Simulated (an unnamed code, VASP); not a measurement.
# Two plane-wave programs on Ta2N

```
Ta N
1.0
     5.22886    0.00000    0.00000
    -2.61443    4.52833    0.00000
     0.00000    0.00000    4.88353
Ta N
6 3
Direct
  0.63107 0.63107 0.75260
  0.00000 0.36893 0.75260
  0.36893 0.00000 0.75260
  0.36893 0.36893 0.24740
  0.00000 0.63107 0.24740
  0.63107 0.00000 0.24740
  0.66667 0.33333 0.50000
  0.33333 0.66667 0.50000
  0.00000 0.00000 0.00000
```

Alike in both runs: task single point; functional LDA; k mesh 9 × 9 × 8; occupations gaussian, width 0.15 eV; no spin polarisation.

```csv
,VASP,unnamed code
version,VASP 6.6.1,unnamed code
potentials or method,"VASP PAW LDA potentials, release 64 (Ta_pv, N), cutoff 520 eV","scalar-relativistic, plane waves, PAW"
valence electrons in the cell,81,93
```

|  | VASP | unnamed code | unnamed code less VASP |
| --- | --- | --- | --- |
| gap on the k mesh at the Fermi level (eV) | none | none | - |
| pressure (GPa) | 11.3 | 9.7 | -1.66 |
| traceless stress, the component that is largest in VASP (GPa) | 0.12 | 0.11 | -0.016 |
| rms of the force components (eV/Å) | 2.373 | 2.352 | -0.0210 |

LDA's correlation is that of Perdew and Zunger in VASP and of Perdew and Wang (1992) in the unnamed code. Atom by atom the forces differ by 0.024 eV/Å (rms over components). A gap of «none» marks a metal or a gap that the smearing closes. VASP's potentials hold 81 valence electrons a cell and the unnamed code's 93, so a difference there can come from the potentials and not from the codes.

Spin-orbit coupling is off throughout.

Time and hardware:

|  | VASP | unnamed code |
| --- | --- | --- |
| wall time | not given | 8.1 s |
| run on | 1 core | 4 threads |
| processor | AMD EPYC 9R45 (Zen 5) | AMD EPYC 7R43 (Zen 3) |
| launch command | `mpirun -np 1 vasp_std > vasp.out` | `dft run input.yaml --threads 4 --pin off --max-ram 8192MiB --backend cpu --events-out ev --progress --plain --runs-dir out` |

Each time is that of a single run on a shared host, so it is rough. A run may also have computed things that aren't shown. The unnamed code was a development build.
